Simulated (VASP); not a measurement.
A run of VASP 6.6.1 is set up as follows.

INCAR

```
  PREC = Accurate
  ENCUT = 520
  EDIFF = 1E-6
  ISMEAR = 0
  SIGMA = 0.01
  LREAL = False
  LASPH = True
  NELM = 120
  ALGO = Normal
  ISIF = 2
  LWAVE = False
  LCHARG = False
  GGA = PS
  NBANDS = 12
  GGA_COMPAT = False
  NELMDL = -8
```

File KPOINTS:

```
regular mesh
0
Gamma
  1 1 1
```

Contents of POSCAR:

```
N
1.0
   12.0000000000      0.0000000000      0.0000000000
    0.0000000000     12.2000000000      0.0000000000
    0.0000000000      0.0000000000     12.4000000000
N
2
Direct
    0.5000000000      0.5000000000      0.4556546383
    0.5000000000      0.5000000000      0.5443453617
```

Potentials or basis: VASP PAW PBE potentials, release 64 (N).

Launch:

```bash
$ cat potpaw_PBE.64/N/POTCAR > POTCAR
$ mpirun -np 1 vasp_gam > vasp.out
```

Q: Estimate the largest force.

A: 1.902 eV/Å.

Q: Predict the gap between the frontier levels.

A: 8.19 eV.

Forces in eV/Å, atoms in the order of the input:
```
N    0.000  0.000 -1.902
N    0.000  0.000  1.902
```

Caveat: the standard files for N, O and F lose accuracy on very short bonds; the PAW data sets were made with another functional, which shifts forces and pressure a little.

The PBEsol single point behind this (2 atoms in its input) took 1.7 min of wall time on one MPI rank of Intel Xeon 8481C. The host was shared with other jobs.
